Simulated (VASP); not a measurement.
# Na2Te2H (Immm) in VASP: single point with PBE

Aim: the single point of Na2Te2H with PBE.

Everything below comes from runs of VASP 6.6.1. Logs are shortened: lines on timing, memory, paths and dates and some standing lists are left out, and cuts for length are marked.

### 1 The cell of the first run

Symmetry: Immm, No. 71, orthorhombic system. Conventional cell: a = 4.402 Å, b = 6.275 Å, c = 9.252 Å, α = 90.00°, β = 90.00°, γ = 90.00°. Within 4.2 Å of Na (site symmetry mm2) lie 6 Te at 3.19 to 3.28 Å and 4 H at 3.57 to 3.63 Å and 5 Na at 3.64 to 3.96 Å. Te (site symmetry m2m) has 2 H at 2.68 Å and 2 Te at 3.04 to 3.23 Å and 6 Na at 3.19 to 3.28 Å within 3.5 Å. H (site symmetry mmm) has 4 Te at 2.68 Å and 8 Na at 3.57 to 3.63 Å within 3.7 Å.

The cell was generated, and may not be a known phase.

### 2 Single point, PBE

Contents of INCAR:

```
SYSTEM = Na2Te2H
PREC = Accurate
ENCUT = 500
EDIFF = 1E-6
ISMEAR = 0
SIGMA = 0.2
LREAL = .FALSE.
LASPH = .TRUE.
NELM = 120
ALGO = Normal
ISIF = 2
LWAVE = .FALSE.
LCHARG = .FALSE.
GGA = PE
NBANDS = 22
GGA_COMPAT = .FALSE.
```

Contents of KPOINTS:

```
regular mesh
0
G
  4 4 4
  0 0 0
```

Contents of POSCAR:

```
Na2Te2H
1.0
   -2.2008853608      3.1377126308      4.6260852870
    2.2008853608     -3.1377126308      4.6260852870
    2.2008853608      3.1377126308     -4.6260852870
Na Te H
2 2 1
Direct
    0.3032133972      0.8032133972      0.5000000000
    0.6967866028      0.1967866028      0.5000000000
    0.7574174093      0.5000000000      0.2574174093
    0.2425825907      0.5000000000      0.7425825907
    0.0000000000      0.0000000000      0.0000000000
```

Potentials or basis: VASP PAW PBE potentials, release 64 (Na_pv, Te, H).

Run with:

```bash
> cat potpaw_PBE.64/Na_pv/POTCAR potpaw_PBE.64/Te/POTCAR potpaw_PBE.64/H/POTCAR > POTCAR
> mpirun -np 1 vasp_std > vasp.out
```

OUTCAR:

```text
SYSTEM = Na2Te2H
   PREC = Accurate
   ENCUT = 500
   EDIFF = 1E-6
   ISMEAR = 0
   LREAL = .FALSE.
   LASPH = .TRUE.
   NELM = 120
   ISIF = 2
   GGA = PE

 ion  position               nearest neighbor table
   1  0.303  0.803  0.500-   4 3.19   3 3.19
   2  0.697  0.197  0.500-   4 3.19   3 3.19
   3  0.757  0.500  0.257-   4 3.04   2 3.19   1 3.19   4 3.23
   4  0.243  0.500  0.743-   3 3.04   1 3.19   2 3.19   3 3.23
   5  0.000  0.000  0.000-

  LATTYP: Found a body centered orthorhombic cell.
 ALAT       =     4.4017707216
 B/A-ratio  =     1.4256592763
 C/A-ratio  =     2.1019201497

  Lattice vectors:

 A1 = (  -2.2008853608,   3.1377126308,   4.6260852870)
 A2 = (   2.2008853608,  -3.1377126308,   4.6260852870)
 A3 = (   2.2008853608,   3.1377126308,  -4.6260852870)

Analysis of symmetry for initial positions (statically):
=====================================================================
 Subroutine PRICEL returns:
 Original cell was already a primitive cell.

 Routine SETGRP: Setting up the symmetry group for a
 body centered orthorhombic supercell.

 Subroutine GETGRP returns: Found  8 space group operations
 (whereof  8 operations were pure point group operations)
 out of a pool of  8 trial point group operations.

The static configuration has the point symmetry D_2h.

Analysis of symmetry for dynamics (positions and initial velocities):
=====================================================================
 Subroutine PRICEL returns:
 Original cell was already a primitive cell.

 Routine SETGRP: Setting up the symmetry group for a
 body centered orthorhombic supercell.

 Subroutine GETGRP returns: Found  8 space group operations
 (whereof  8 operations were pure point group operations)
 out of a pool of  8 trial point group operations.

The dynamic configuration has the point symmetry D_2h.

 Subroutine INISYM returns: Found  8 space group operations
 (whereof  8 operations are pure point group operations),
 and found     1 'primitive' translations

----------------------------------------------------------------------------------------

                                     Primitive cell

  volume of cell :     127.7863

  direct lattice vectors                    reciprocal lattice vectors
    -2.200885361  3.137712631  4.626085287     0.000000000  0.159351750  0.108082746
     2.200885361 -3.137712631  4.626085287     0.227181301  0.000000000  0.108082746
[... 84 lines left out ...]
   EDIFF  = 0.1E-05   stopping-criterion for ELM
   LREAL  =      F    real-space projection
   EDIFFG = 0.1E-04   stopping-criterion for IOM
   NSW    =      0    number of steps for IOM
   IBRION =     -1    ionic relax: 0-MD 1-quasi-New 2-CG
   NFREE  =      0    steps in history (QN), initial steepest desc. (CG)
   ISIF   =      2    stress and relaxation
   ISYM   =      2    0-nonsym 1-usesym 2-fastsym
   POTIM  = 0.5000    time-step for ionic-motion
   TEBEG  =    0.0;   TEEND  =   0.0 temperature during run
   PSTRESS=    0.0 pullay stress
   NELECT =      27.0000    total number of electrons
   NUPDOWN=      -1.0000    fix difference up-down
   EMIN   =  10.00;   EMAX   =-10.00  energy-range for DOS
   EFERMI =   0.00;   METHOD = LEGACY
   ISMEAR =     0;   SIGMA  =   0.20  broadening in eV -4-tet -1-fermi 0-gaus
   EFERMI_NEDOS =   21; number of points for ismear=-14 and -15
   IALGO  =     38    algorithm
   IMIX   =      4    mixing-type and parameters
     AMIX     =   0.40;   BMIX     =  1.00
     AMIX_MAG =   1.60;   BMIX_MAG =  1.00
  volume/ion in A,a.u.               =      25.56       172.47
  Fermi-wavevector in a.u.,A,eV,Ry     =   0.975067  1.842610 12.935829  0.950757
  Thomas-Fermi vector in A             =   2.105578
   LORBIT       =      0    0 simple, 1 ext, 2 COOP (PROOUT), +10 PAW based schemes
   GGA     = PE    functional components
   LHFCALC =     F    Hartree Fock is set to
   AEXX    =    0.0000 exact exchange contribution
   IVDW    =     0    specifies the selected vdW correction
   LEPSILON=     F    determine dielectric tensor
   LRPA    =     F    only Hartree local field effects (RPA)
 non-spin polarized calculation
 Gauss-broadening in eV      SIGMA  =   0.20
  energy-cutoff  :      500.00
  volume of cell :      127.79
 maximum number of plane-waves:      3255
 NGX is ok and might be reduce to    48

 number of electron      27.0000007 magnetization

 Free energy of the ion-electron system (eV)
  ---------------------------------------------------
  ext. energy  EPLUGINS =         0.00000000
  ---------------------------------------------------
  free energy    TOTEN  =       -13.31890231 eV

  energy without entropy =      -13.30351732  energy(sigma->0) =      -13.31120981

 E-fermi :   3.2186     XC(G=0):  -8.1699

 val. band max:        3.2142098852   @ k =   0.0000   0.0000   0.0000
 cond. band min:       3.3070800926   @ k =  -0.2500  -0.2500   0.2500
 fundamental gap:      0.0928702074
 Fermi energy:         3.2186061669

 k-point     1 :       0.0000    0.0000    0.0000
  band No.  band energies     occupation
      1     -21.0635      2.00000
      2     -21.0600      2.00000
      3     -21.0598      2.00000
      4     -21.0553      2.00000
      5     -21.0485      2.00000
      6     -21.0433      2.00000
[... 439 lines left out ...]
     21       9.3505      0.00000
     22       9.8682      0.00000

------------------------ aborting loop because EDIFF is reached ----------------------------------------

  FORCE on cell =-STRESS in cart. coord.  units (eV):
  Direction    XX          YY          ZZ          XY          YZ          ZX
  --------------------------------------------------------------------------------------
  -------------------------------------------------------------------------------------
  Total        0.1024395     -0.1152274      0.0787013      0.0000000      0.0000000      0.0000000
  in kB        1.2843802     -1.4447144      0.9867523      0.0000000      0.0000000      0.0000000
  external PRESSURE =       0.2754727 kB  Pullay stress =       0.0000000 kB

 VOLUME and BASIS-vectors are now :
 -----------------------------------------------------------------------------
  energy-cutoff  :      500.00
  volume of cell :      127.79
      direct lattice vectors                 reciprocal lattice vectors
    -2.200885361  3.137712631  4.626085287     0.000000000  0.159351750  0.108082746
     2.200885361 -3.137712631  4.626085287     0.227181301  0.000000000  0.108082746
     2.200885361  3.137712631 -4.626085287     0.227181301  0.159351750  0.000000000

 POSITION                                       TOTAL-FORCE (eV/Angst)
 -----------------------------------------------------------------------------------
      2.20089      0.00000      2.80538         0.000000      0.000000      0.008667
      0.00000      3.13771      1.82070        -0.000000      0.000000     -0.008667
      0.00000      1.61540      4.62609         0.000000     -0.009904     -0.000000
      2.20089      1.52231      0.00000        -0.000000      0.009904     -0.000000
      0.00000      0.00000      0.00000         0.000000      0.000000      0.000000
 -----------------------------------------------------------------------------------
    total drift:                               -0.000000     -0.000000      0.000000

  FREE ENERGIE OF THE ION-ELECTRON SYSTEM (eV)
  ---------------------------------------------------
  free  energy   TOTEN  =       -13.3189023074 eV

  energy  without entropy=      -13.3035173193  energy(sigma->0) =      -13.31120981
```

OSZICAR:

```text
N       E                     dE             d eps       ncg     rms          rms(c)
DAV:   1     0.180616067858E+03    0.18062E+03   -0.11698E+04   808   0.107E+03
DAV:   2     0.120949065367E+01   -0.17941E+03   -0.17263E+03   846   0.274E+02
DAV:   3    -0.130534913604E+02   -0.14263E+02   -0.13839E+02  1010   0.831E+01
DAV:   4    -0.134504931860E+02   -0.39700E+00   -0.39617E+00   990   0.133E+01
DAV:   5    -0.134611013307E+02   -0.10608E-01   -0.10608E-01  1076   0.211E+00    0.583E+00
DAV:   6    -0.133465518290E+02    0.11455E+00   -0.11597E-01   938   0.170E+00    0.375E+00
DAV:   7    -0.133163234810E+02    0.30228E-01   -0.16656E-01   972   0.194E+00    0.543E-01
DAV:   8    -0.133180210549E+02   -0.16976E-02   -0.90570E-03   852   0.568E-01    0.172E-01
DAV:   9    -0.133186531329E+02   -0.63208E-03   -0.12813E-03   888   0.168E-01    0.592E-02
DAV:  10    -0.133188531360E+02   -0.20000E-03   -0.18536E-04   894   0.688E-02    0.399E-02
DAV:  11    -0.133189027174E+02   -0.49581E-04   -0.84827E-05   876   0.442E-02    0.741E-03
DAV:  12    -0.133189023074E+02    0.40997E-06   -0.36380E-06   948   0.116E-02
   1 F= -.13318902E+02 E0= -.13311210E+02  d E =-.153850E-01
```

stdout:

```text
POSCAR found type information on POSCAR NaTeH
 POSCAR found :  3 types and       5 ions
 scaLAPACK will be used
 LDA part: xc-table for (Slater+PW92), standard interpolation
 POSCAR, INCAR and KPOINTS ok, starting setup
 FFT: planning ... GRIDC
 FFT: planning ... GRID_SOFT
 FFT: planning ... GRID
 WAVECAR not read
 entering main loop
```

Run time: 56 s. Hardware: 1 thread of Intel Xeon 8481C, shared host; peak memory 0.33 GiB.

Results:

- Free energy: -13.3189 eV
- Pressure: 0.0 GPa
- Largest force: 0.010 eV/Å
- Band gap on the k mesh: zero (an odd number of electrons rules out a gap without spin polarisation)

Forces on the atoms (eV/Å):
```
Na   0.000  0.000  0.009
Na   0.000  0.000 -0.009
Te   0.000 -0.010  0.000
Te   0.000  0.010  0.000
H    0.000  0.000  0.000
```

Stress tensor (GPa, compression positive):
```
 0.13  0.00  0.00
 0.00 -0.14  0.00
 0.00  0.00  0.10
```

Levels at points of the mesh, in eV from the Fermi level:
| k point | band 12 | band 13 | band 14 | band 15 | band 16 | band 17 |
| --- | --- | --- | --- | --- | --- | --- |
| (0.00, 0.00, 0.00) | -1.69 | -0.90 | 0.00 | 1.57 | 2.42 | 3.08 |
| (0.50, 0.00, 0.00) | -1.29 | -1.12 | -0.95 | -0.21 | 3.42 | 4.05 |
| (0.00, 0.50, 0.00) | -1.75 | -0.78 | -0.11 | 1.81 | 3.31 | 4.19 |
| (0.50, 0.50, 0.00) | -2.02 | -1.53 | -0.98 | 1.70 | 3.54 | 4.04 |
| (0.50, 0.50, 0.50) | -0.88 | -0.56 | 0.19 | 3.15 | 4.30 | 4.51 |

Caveat: the k points lie up to 0.40 Å⁻¹ apart, too coarse for converged energies and pressures of a metal; spin-orbit coupling is left out, which moves the levels of the heavy elements; an odd number of electrons without spin polarisation forces a metal; a magnetic or distorted state may lie lower.

The gap in the log of VASP goes by the Fermi energy; the results here count the filled bands.